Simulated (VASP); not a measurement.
# NaCl (Fm-3m) in VASP: a series of runs

Aim: see how the results for NaCl move with the level of theory and the settings. Levels: PBEsol, LDA, r2SCAN. Tasks: single point.

All numbers are computed with VASP 6.6.1; they aren't measurements. Logs are shortened: lines on timing, memory, paths and dates and some standing lists are left out, and cuts for length are marked.

### 1 The cell of the first run

Symmetry: Fm-3m, No. 225, cubic system. Conventional cell: a = 5.651 Å, b = 5.651 Å, c = 5.651 Å, α = 90.00°, β = 90.00°, γ = 90.00°. Na (site symmetry m-3m) has 6 Cl at 2.83 Å within 3.7 Å. Within 3.7 Å of Cl (site symmetry m-3m) lie 6 Na at 2.83 Å.

### 2 Single point, PBEsol (strained)

INCAR

```
  PREC = Accurate
  ENCUT = 500
  EDIFF = 1E-6
  ISMEAR = 0
  SIGMA = 0.02
  LREAL = F
  LASPH = T
  NELM = 120
  ALGO = Normal
  ISIF = 2
  LWAVE = F
  LCHARG = F
  GGA = PS
  NBANDS = 14
  GGA_COMPAT = F
```

KPOINTS

```
Automatic mesh
0
Gamma
  8 8 8
```

POSCAR

```
NaCl
1.0
    0.0000000000      2.8253219275      2.8253219275
    2.8253219275      0.0000000000      2.8253219275
    2.8253219275      2.8253219275      0.0000000000
Na Cl
1 1
Direct
    0.0000000000      0.0000000000      0.0000000000
    0.5000000000      0.5000000000      0.5000000000
```

Potentials or basis: VASP PAW PBE potentials, release 64 (Na_pv, Cl).

On the command line:

```bash
$ cat potpaw_PBE.64/Na_pv/POTCAR potpaw_PBE.64/Cl/POTCAR > POTCAR
$ mpirun -np 1 vasp_std > vasp.out
```

OUTCAR:

```text
PREC = Accurate
   ENCUT = 500
   EDIFF = 1E-6
   ISMEAR = 0
   LREAL = F
   LASPH = T
   NELM = 120
   ISIF = 2
   GGA = PS

 ion  position               nearest neighbor table
   1  0.000  0.000  0.000-
   2  0.500  0.500  0.500-

  LATTYP: Found a face centered cubic cell.
 ALAT       =     5.6506438550

  Lattice vectors:

 A1 = (   0.0000000000,   2.8253219275,   2.8253219275)
 A2 = (   2.8253219275,   0.0000000000,   2.8253219275)
 A3 = (   2.8253219275,   2.8253219275,   0.0000000000)

Analysis of symmetry for initial positions (statically):
=====================================================================
 Subroutine PRICEL returns:
 Original cell was already a primitive cell.

 Routine SETGRP: Setting up the symmetry group for a
 face centered cubic supercell.

 Subroutine GETGRP returns: Found 48 space group operations
 (whereof 48 operations were pure point group operations)
 out of a pool of 48 trial point group operations.

The static configuration has the point symmetry O_h .

Analysis of symmetry for dynamics (positions and initial velocities):
=====================================================================
 Subroutine PRICEL returns:
 Original cell was already a primitive cell.

 Routine SETGRP: Setting up the symmetry group for a
 face centered cubic supercell.

 Subroutine GETGRP returns: Found 48 space group operations
 (whereof 48 operations were pure point group operations)
 out of a pool of 48 trial point group operations.

The dynamic configuration has the point symmetry O_h .

 Subroutine INISYM returns: Found 48 space group operations
 (whereof 48 operations are pure point group operations),
 and found     1 'primitive' translations

----------------------------------------------------------------------------------------

                                     Primitive cell

  volume of cell :      45.1059

  direct lattice vectors                    reciprocal lattice vectors
     0.000000000  2.825321928  2.825321928    -0.176970983  0.176970983  0.176970983
     2.825321928  0.000000000  2.825321928     0.176970983 -0.176970983  0.176970983
     2.825321928  2.825321928  0.000000000     0.176970983  0.176970983 -0.176970983

  length of vectors
     3.995608588  3.995608588  3.995608588     0.306522735  0.306522735  0.306522735

  position of ions in fractional coordinates (direct lattice)
     0.000000000  0.000000000  0.000000000
     0.500000000  0.500000000  0.500000000

  ion indices of the primitive-cell ions
   primitive index   ion index
                 1           1
                 2           2

----------------------------------------------------------------------------------------

 KPOINTS: Automatic mesh

Automatic generation of k-mesh.
 Grid dimensions read from file:
 generate k-points for:    8    8    8

 Generating k-lattice:

  Cartesian coordinates                     Fractional coordinates (reciprocal lattice)
    -0.022121373  0.022121373  0.022121373     0.125000000  0.000000000  0.000000000
     0.022121373 -0.022121373  0.022121373     0.000000000  0.125000000  0.000000000
     0.022121373  0.022121373 -0.022121373     0.000000000  0.000000000  0.125000000

  Length of vectors
     0.038315342  0.038315342  0.038315342

  Shift w.r.t. Gamma in fractional coordinates (k-lattice)
     0.000000000  0.000000000  0.000000000

 Subroutine IBZKPT returns following result:
 ===========================================

 Found     29 irreducible k-points:

 Following reciprocal coordinates:
            Coordinates               Weight
  0.000000  0.000000  0.000000      1.000000
  0.125000  0.000000  0.000000      8.000000
  0.250000  0.000000  0.000000      8.000000
  0.375000  0.000000  0.000000      8.000000
  0.500000  0.000000  0.000000      4.000000
  0.125000  0.125000  0.000000      6.000000
[... 16 lines left out ...]
  0.500000  0.250000  0.125000     48.000000
 -0.375000  0.250000  0.125000     24.000000
 [... further k-points ...]
   k-points           NKPTS =     29   k-points in BZ     NKDIM =     29   number of bands    NBANDS=     14
   number of dos      NEDOS =    301   number of ions     NIONS =      2
   total plane-waves  NPLWV =  27000
   dimension x,y,z NGX =    30 NGY =   30 NGZ =   30
   dimension x,y,z NGXF=    60 NGYF=   60 NGZF=   60
   ions per type =               1   1
   NGX,Y,Z   is equivalent  to a cutoff of  12.48, 12.48, 12.48 a.u.
   NGXF,Y,Z  is equivalent  to a cutoff of  24.96, 24.96, 24.96 a.u.
 SYSTEM =  unknown system
   PREC   = accura    normal or accurate (medium, high low for compatibility)
   ISTART =      0    job   : 0-new  1-cont  2-samecut
   ICHARG =      2    charge: 1-file 2-atom 10-const
   ISPIN  =      1    spin polarized calculation?
   LNONCOLLINEAR =      F non collinear calculations
   LSORBIT =      F    spin-orbit coupling
   LASPH  =      T    aspherical Exc in radial PAW
   ENCUT  =  500.0 eV  36.75 Ry    6.06 a.u.   7.28  7.28  7.28*2*pi/ulx,y,z
   NELM   =    120;   NELMIN=  2; NELMDL= -5     # of ELM steps
   EDIFF  = 0.1E-05   stopping-criterion for ELM
   LREAL  =      F    real-space projection
   EDIFFG = 0.1E-04   stopping-criterion for IOM
   NSW    =      0    number of steps for IOM
   IBRION =     -1    ionic relax: 0-MD 1-quasi-New 2-CG
   NFREE  =      0    steps in history (QN), initial steepest desc. (CG)
   ISIF   =      2    stress and relaxation
   ISYM   =      2    0-nonsym 1-usesym 2-fastsym
   POTIM  = 0.5000    time-step for ionic-motion
   TEBEG  =    0.0;   TEEND  =   0.0 temperature during run
   PSTRESS=    0.0 pullay stress
   NELECT =      14.0000    total number of electrons
   NUPDOWN=      -1.0000    fix difference up-down
   EMIN   =  10.00;   EMAX   =-10.00  energy-range for DOS
   EFERMI =   0.00;   METHOD = LEGACY
   ISMEAR =     0;   SIGMA  =   0.02  broadening in eV -4-tet -1-fermi 0-gaus
   EFERMI_NEDOS =   21; number of points for ismear=-14 and -15
   IALGO  =     38    algorithm
   IMIX   =      4    mixing-type and parameters
     AMIX     =   0.40;   BMIX     =  1.00
     AMIX_MAG =   1.60;   BMIX_MAG =  1.00
  volume/ion in A,a.u.               =      22.55       152.19
  Fermi-wavevector in a.u.,A,eV,Ry     =   1.108425  2.094619 16.716193  1.228606
  Thomas-Fermi vector in A             =   2.244952
   LORBIT       =      0    0 simple, 1 ext, 2 COOP (PROOUT), +10 PAW based schemes
   GGA     = PS    functional components
   LHFCALC =     F    Hartree Fock is set to
   AEXX    =    0.0000 exact exchange contribution
   IVDW    =     0    specifies the selected vdW correction
   LEPSILON=     F    determine dielectric tensor
   LRPA    =     F    only Hartree local field effects (RPA)
 non-spin polarized calculation
 Gauss-broadening in eV      SIGMA  =   0.02
  energy-cutoff  :      500.00
  volume of cell :       45.11
 maximum number of plane-waves:      1162
 NGX is ok and might be reduce to    30

 number of electron      13.9999995 magnetization

 Free energy of the ion-electron system (eV)
  ---------------------------------------------------
  ext. energy  EPLUGINS =         0.00000000
  ---------------------------------------------------
  free energy    TOTEN  =        -6.99630893 eV

  energy without entropy =       -6.99630893  energy(sigma->0) =       -6.99630893

 E-fermi :  -0.7192     XC(G=0):  -8.3086

 val. band max:       -0.8171780427   @ k =   0.0000   0.0000   0.0000
 cond. band min:       4.0936176783   @ k =   0.0000   0.0000   0.0000
 fundamental gap:      4.9107957209
 Fermi energy:        -0.7191606522

 k-point     1 :       0.0000    0.0000    0.0000
  band No.  band energies     occupation
      1     -21.4795      2.00000
      2     -21.4795      2.00000
      3     -21.4795      2.00000
      4     -13.4485      2.00000
      5      -0.8172      2.00000
      6      -0.8172      2.00000
      7      -0.8172      2.00000
      8       4.0936      0.00000
      9      10.1744      0.00000
     10      10.1744      0.00000
     11      10.1744      0.00000
     12      12.3875      0.00000
     13      12.3875      0.00000
     14      13.7537      0.00000

 k-point     2 :       0.1250    0.0000    0.0000
  band No.  band energies     occupation
      1     -21.4840      2.00000
      2     -21.4799      2.00000
      3     -21.4799      2.00000
      4     -13.4011      2.00000
      5      -1.1953      2.00000
      6      -0.8583      2.00000
      7      -0.8583      2.00000
      8       4.5956      0.00000
      9       9.6053      0.00000
     10      10.3665      0.00000
     11      10.3665      0.00000
     12      12.1123      0.00000
     13      12.1123      0.00000
     14      14.7020      0.00000

 k-point     3 :       0.2500    0.0000    0.0000
  band No.  band energies     occupation
      1     -21.4945      2.00000
      2     -21.4806      2.00000
      3     -21.4806      2.00000
      4     -13.2834      2.00000
      5      -1.9350      2.00000
      6      -0.9544      2.00000
      7      -0.9544      2.00000
      8       5.5720      0.00000
      9       9.0241      0.00000
     10      10.4570      0.00000
     11      10.4570      0.00000
     12      12.3127      0.00000
     13      12.3127      0.00000
     14      14.6074      0.00000
[... 324 lines left out ...]
 k-point    23 :       0.5000    0.2500    0.1250
  band No.  band energies     occupation
      1     -21.5012      2.00000
      2     -21.4873      2.00000
      3     -21.4832      2.00000
      4     -13.1149      2.00000
      5      -2.3769      2.00000
      6      -1.5136      2.00000
      7      -1.1797      2.00000
      8       7.1620      0.00000
      9       8.5892      0.00000
     10       8.9908      0.00000
     11      10.9707      0.00000
     12      12.7759      0.00000
     13      15.0843      0.00000
     14      15.6497      0.00000

 k-point    24 :      -0.3750    0.2500    0.1250
  band No.  band energies     occupation
      1     -21.5035      2.00000
      2     -21.4878      2.00000
      3     -21.4840      2.00000
      4     -13.0762      2.00000
      5      -2.4942      2.00000
      6      -1.5929      2.00000
      7      -1.2334      2.00000
      8       7.3156      0.00000
      9       8.6182      0.00000
     10       9.2538      0.00000
     11      10.7859      0.00000
     12      13.3757      0.00000
     13      14.6552      0.00000
     14      15.7557      0.00000

 [... further k-points ...]
[... 5 lines left out ...]
  --------------------------------------------------------------------------------------
  -------------------------------------------------------------------------------------
  Total       -0.1801856     -0.1801856     -0.1801856     -0.0000000      0.0000000      0.0000000
  in kB       -6.4002486     -6.4002486     -6.4002486     -0.0000000      0.0000000      0.0000000
  external PRESSURE =      -6.4002486 kB  Pullay stress =       0.0000000 kB

 VOLUME and BASIS-vectors are now :
 -----------------------------------------------------------------------------
  energy-cutoff  :      500.00
  volume of cell :       45.11
      direct lattice vectors                 reciprocal lattice vectors
     0.000000000  2.825321928  2.825321928    -0.176970983  0.176970983  0.176970983
     2.825321928  0.000000000  2.825321928     0.176970983 -0.176970983  0.176970983
     2.825321928  2.825321928  0.000000000     0.176970983  0.176970983 -0.176970983

 POSITION                                       TOTAL-FORCE (eV/Angst)
 -----------------------------------------------------------------------------------
      0.00000      0.00000      0.00000         0.000000      0.000000      0.000000
      2.82532      2.82532      2.82532        -0.000000     -0.000000     -0.000000
 -----------------------------------------------------------------------------------
    total drift:                               -0.000000      0.000000      0.000000

  FREE ENERGIE OF THE ION-ELECTRON SYSTEM (eV)
  ---------------------------------------------------
  free  energy   TOTEN  =        -6.9963089263 eV

  energy  without entropy=       -6.9963089263  energy(sigma->0) =       -6.99630893
```

It took 21 s on 1 thread of Intel Xeon Platinum 8375C at 2.90GHz (Ice Lake), shared host; peak memory 0.16 GiB.

Results:

| Property | Result |
| --- | --- |
| Free energy | -6.9963 eV |
| Pressure | -0.6 GPa |
| Band gap on the k mesh | 4.91 eV |

Caveat: the cell differs from its parent crystal (strained); the PAW data sets were made with another functional, which shifts forces and pressure a little.

### 3 Single point, PBEsol

INCAR

```
SYSTEM = NaCl
PREC = Accurate ; ENCUT = 500
EDIFF = 1E-6 ; ISMEAR = 0
SIGMA = 0.02 ; LREAL = .False.
LASPH = .True. ; NELM = 120
ALGO = Normal ; ISIF = 2
LWAVE = .False. ; LCHARG = .False.
GGA = PS ; NBANDS = 14
GGA_COMPAT = .False.
```

KPOINTS

```
Automatic mesh
0
Gamma
  8 8 8
  0 0 0
```

POSCAR is that of step 2.

Potentials or basis: VASP PAW PBE potentials, release 64 (Na_pv, Cl).

On the command line:

```bash
$ cat potpaw_PBE.64/Na_pv/POTCAR potpaw_PBE.64/Cl/POTCAR > POTCAR
$ mpirun -np 1 vasp_std > vasp.out
```

It took 20 s on 1 thread of Intel Xeon Platinum 8375C at 2.90GHz (Ice Lake), shared host; peak memory 0.16 GiB.

Results (log left out):

- Free energy: -6.9963 eV
- Pressure: -0.6 GPa
- Band gap on the k mesh: 4.91 eV

Levels at points of the mesh, in eV from the valence-band top:
```tsv
k point	band 5	band 6	band 7	band 8	band 9	band 10
(0.00, 0.00, 0.00)	0.00	0.00	0.00	4.91	10.99	10.99
(0.50, 0.00, 0.00)	-1.95	-0.27	-0.27	7.07	10.45	10.85
(0.50, 0.50, 0.00)	-1.69	-0.60	-0.60	7.42	7.90	11.09
```

Caveat: the PAW data sets were made with another functional, which shifts forces and pressure a little.

### 4 Single point, LDA (strained)

INCAR

```
SYSTEM = NaCl
PREC = Accurate
ENCUT = 500
EDIFF = 1E-6
ISMEAR = 0
SIGMA = 0.02
LREAL = .FALSE.
LASPH = .TRUE.
NELM = 120
ALGO = Normal
ISIF = 2
LWAVE = .FALSE.
LCHARG = .TRUE.
GGA = CA
LELF = .TRUE.
LVHAR = .TRUE.
NBANDS = 14
GGA_COMPAT = .FALSE.
```

KPOINTS

```
regular mesh
0
G
  8 8 8
  0 0 0
```

POSCAR

```
NaCl
1.0
    0.0000000000      2.9359017650      2.9359017650
    2.9359017650      0.0000000000      2.9359017650
    2.9359017650      2.9359017650      0.0000000000
Na Cl
1 1
Direct
    0.0000000000      0.0000000000      0.0000000000
    0.5000000000      0.5000000000      0.5000000000
```

Potentials or basis: VASP PAW LDA potentials, release 64 (Na_pv, Cl).

On the command line:

```bash
$ cat potpaw_LDA.64/Na_pv/POTCAR potpaw_LDA.64/Cl/POTCAR > POTCAR
$ mpirun -np 1 vasp_std > vasp.out
```

Run time: 20 s. Hardware: 1 thread of Intel Xeon Platinum 8375C at 2.90GHz (Ice Lake), shared host; peak memory 0.14 GiB.

Results (log left out):

```
Free energy            : -7.2340 eV
Pressure               : -4.2 GPa
Band gap on the k mesh : 4.29 eV
```

Levels at points of the mesh, in eV from the valence-band top:
```
           k point  band 4  band 5  band 6  band 7  band 8  band 9  band 10  band 11
(0.00, 0.00, 0.00)  -12.34    0.00    0.00    0.00    4.29   10.70    10.70    10.70
(0.50, 0.00, 0.00)  -12.09   -1.68   -0.21   -0.21    6.67    9.34    10.36    10.36
(0.50, 0.50, 0.00)  -12.05   -1.44   -0.51   -0.51    6.82    7.80    10.12    13.30
```

Caveat: the cell differs from its parent crystal (strained); the cell stands under tension. A k mesh can miss the band edges.

### 5 Single point, r2SCAN (strained)

POSCAR

```
NaCl
1.0
    0.0000000000      2.7978539525      2.7978539525
    2.7978539525      0.0000000000      2.7978539525
    2.7978539525      2.7978539525      0.0000000000
Na Cl
1 1
Direct
    0.0000000000      0.0000000000      0.0000000000
    0.5000000000      0.5000000000      0.5000000000
```

INCAR.step1

```
SYSTEM = NaCl
PREC = Accurate ; ENCUT = 550
ISMEAR = 0 ; SIGMA = 0.02
LREAL = .False. ; LASPH = .True.
NELM = 120 ; NBANDS = 14
GGA = PE ; ALGO = Normal
EDIFF = 1E-5 ; LWAVE = .True.
LCHARG = .False. ; GGA_COMPAT = .False.
```

INCAR.step2

```
SYSTEM = NaCl
PREC = Accurate ; ENCUT = 550
EDIFF = 1E-6 ; ISMEAR = 0
SIGMA = 0.02 ; LREAL = .False.
LASPH = .True. ; NELM = 120
ALGO = Normal ; ISIF = 2
LWAVE = .False. ; LCHARG = .True.
METAGGA = R2SCAN ; LMIXTAU = .True.
LELF = .True. ; LVHAR = .True.
NBANDS = 14 ; ISTART = 1
GGA_COMPAT = .False.
```

KPOINTS

```
regular mesh
0
Gamma
  8 8 8
  0 0 0
```

Potentials or basis: VASP PAW PBE potentials, release 64 (Na_pv, Cl).

On the command line:

```bash
$ cat potpaw_PBE.64/Na_pv/POTCAR potpaw_PBE.64/Cl/POTCAR > POTCAR
$ cp INCAR.step1 INCAR
$ mpirun -np 1 vasp_std > vasp.out
$ cp INCAR.step2 INCAR
$ mpirun -np 1 vasp_std > vasp.out
```

Run time: 63 s. Hardware: 1 thread of Intel Xeon Platinum 8375C at 2.90GHz (Ice Lake), shared host; peak memory 0.17 GiB.

The run converged. Its results:

* Free energy: -13.7913 eV
* Pressure: 0.0 GPa
* Band gap on the k mesh: 6.02 eV

Levels at points of the mesh, in eV from the valence-band top:
```
           k point  band 5  band 6  band 7  band 8  band 9  band 10
(0.00, 0.00, 0.00)    0.00    0.00    0.00    6.02   11.78    11.78
(0.50, 0.00, 0.00)   -1.99   -0.29   -0.29    7.99   11.81    11.83
(0.50, 0.50, 0.00)   -1.75   -0.63   -0.63    8.51    8.59    12.39
```

Caveat: the cell differs from its parent crystal (strained); the PAW data sets were made with another functional, which shifts forces and pressure a little. A k mesh can miss the band edges.

### 6 Overview

| level | potentials or basis | cell | cutoff (eV) | gap on the mesh (eV) | pressure (GPa) |
| --- | --- | --- | --- | --- | --- |
| PBEsol | VASP PAW PBE potentials, release 64 (Na_pv, Cl) | a = 3.996 Å, angles 60.0°, 2 atoms | 500 | 4.91 | -0.6 |
| LDA | VASP PAW LDA potentials, release 64 (Na_pv, Cl) | a = 4.152 Å, angles 60.0°, 2 atoms | 500 | 4.29 | -4.2 |
| r2SCAN | VASP PAW PBE potentials, release 64 (Na_pv, Cl) | a = 3.957 Å, angles 60.0°, 2 atoms | 550 | 6.02 | 0.0 |

Alike in all rows: task single point; no spin polarisation; k mesh 8 × 8 × 8; smearing gaussian 0.02 eV.

Caveats: the PAW data sets were made with another functional, which shifts forces and pressure a little (at least some runs); the cell stands under tension (at least some runs).

Absolute energies hang on the potentials; compare differences alone.
